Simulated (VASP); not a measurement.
Set up this calculation in VASP 6.6.1, as the native input.

```
Task                   : single point
Functional             : PBE
Dispersion             : D3(BJ)
Potentials or basis    : VASP PAW PBE potentials, release 64 (Ge_d, Sn_d, C)
Cutoff                 : 520 eV
k mesh                 : 6 × 6 × 1
Occupations            : gaussian, width 0.05 eV
Spin                   : collinear spin
Starting moments       : [0.0, 0.0, 2.0] μB
Dipole correction      : yes
Further INCAR settings : ALGO = Normal; EDIFF = 1e-06; NBANDS = 27; NELMDL = -8
```

The structure of SnGeC lies in POSCAR:

```
SnGeC
1.0
    4.3384064002      0.0000000000      0.0000000000
   -2.1692032001      3.7571701546      0.0000000000
    0.0000000000      0.0000000000     17.7770937328
Ge Sn C
1 1 1
Direct
    0.3333333333      0.6666666667      0.2687218622
    0.6666666667      0.3333333333      0.2250086578
    1.2222222222     -0.2222222222      0.4099147950
```

These files were run (other wordings do the same):

INCAR

```
SYSTEM = SnGeC
PREC = Accurate
ENCUT = 520
EDIFF = 1E-6
ISMEAR = 0
SIGMA = 0.05
LREAL = .False.
LASPH = .True.
NELM = 200
ALGO = Normal
ISIF = 2
LWAVE = .False.
LCHARG = .False.
ISPIN = 2
MAGMOM = 0 0 2
LORBIT = 11
LDIPOL = .True.
IDIPOL = 3
DIPOL = 0.5 0.5 0.301
GGA = PE
IVDW = 12
NBANDS = 27
GGA_COMPAT = .False.
NELMDL = -8
```

KPOINTS

```
Automatic mesh
0
Gamma
  6 6 1
  0 0 0
```

Potentials or basis: VASP PAW PBE potentials, release 64 (Ge_d, Sn_d, C).

Run with:

```sh
$ cat potpaw_PBE.64/Ge_d/POTCAR potpaw_PBE.64/Sn_d/POTCAR potpaw_PBE.64/C/POTCAR > POTCAR
$ mpirun -np 1 vasp_std > vasp.out
```

It gave:

```json
{"Largest force": "1.595 eV/Å", "Net moment": "1.88 μB per cell", "Site moments": "Ge +0.01; Sn -0.02; C +0.91 μB", "Valence electrons inside the program's atomic spheres": "Ge 12.27; Sn 12.28; C 2.00", "Dispersion energy per atom": "-0.147 eV"}
```

Run time: 10 min on 1 thread of Oxide Virtual Turin-like Processor (shared host), peak memory 0.56 GiB.
